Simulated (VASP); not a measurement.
Set up this calculation in VASP 6.6.1, as the native input.

- Task: single point
- Functional: PBE
- Potentials or basis: VASP PAW PBE potentials, release 64 (In_d, Ga_d, Se, S)
- Cutoff: 500 eV
- k mesh: 4 × 4 × 4
- Occupations: gaussian, width 0.1 eV
- Spin: no spin polarisation
- Dipole correction: no
- Further INCAR settings: ALGO = Normal; EDIFF = 1e-06; NBANDS = 69

The structure of InGaSeS4 lies in POSCAR:

```
InGaSeS4
1.0
   -3.7100521838      4.1307982633      5.1043322718
    3.7100521838     -4.1307982633      5.1043322718
    3.7100521838      4.1307982633     -5.1043322718
In Ga Se S
2 2 2 8
Direct
    0.0000000000      0.0000000000      0.0000000000
    0.5000000000      0.0000000000      0.5000000000
    0.8883775043      0.6383775043      0.2500000000
    0.1116224957      0.3616224957      0.7500000000
    0.5000000000      0.5000000000      0.5000000000
    0.5000000000      0.0000000000      0.0000000000
    0.2407509992      0.7412119099      0.4995390893
    0.7416728206      0.7412119099      0.0004609107
    0.7468561522      0.7573741742      0.5105180221
    0.7468561522      0.2363381301      0.9894819779
    0.7592490008      0.2587880901      0.5004609107
    0.2583271794      0.2587880901      0.9995390893
    0.2531438478      0.2426258258      0.4894819779
    0.2531438478      0.7636618699      0.0105180221
```

These files were run (other wordings do the same):

INCAR

```
SYSTEM = InGaSeS4
PREC = Accurate
ENCUT = 500
EDIFF = 1E-6
ISMEAR = 0
SIGMA = 0.1
LREAL = .False.
LASPH = .True.
NELM = 120
ALGO = Normal
ISIF = 2
LWAVE = .False.
LCHARG = .True.
GGA = PE
LELF = .True.
LVHAR = .True.
NBANDS = 69
GGA_COMPAT = .False.
```

KPOINTS

```
regular mesh
0
Gamma
  4 4 4
  0 0 0
```

Potentials or basis: VASP PAW PBE potentials, release 64 (In_d, Ga_d, Se, S).

Launch:

```bash
$ cat potpaw_PBE.64/In_d/POTCAR potpaw_PBE.64/Ga_d/POTCAR potpaw_PBE.64/Se/POTCAR potpaw_PBE.64/S/POTCAR > POTCAR
$ mpirun -np 1 vasp_std > vasp.out
```

It gave:

- Pressure: 0.1 GPa
- Largest force: 0.159 eV/Å
- Band gap on the k mesh: zero (bands 56 and 57 overlap by 0.34 eV)

Caveat: spin-orbit coupling is left out, which moves the levels of the heavy elements.

It took 8.9 min on 1 thread of Oxide Virtual Turin-like Processor, on a shared host, peak memory 0.6 GiB.
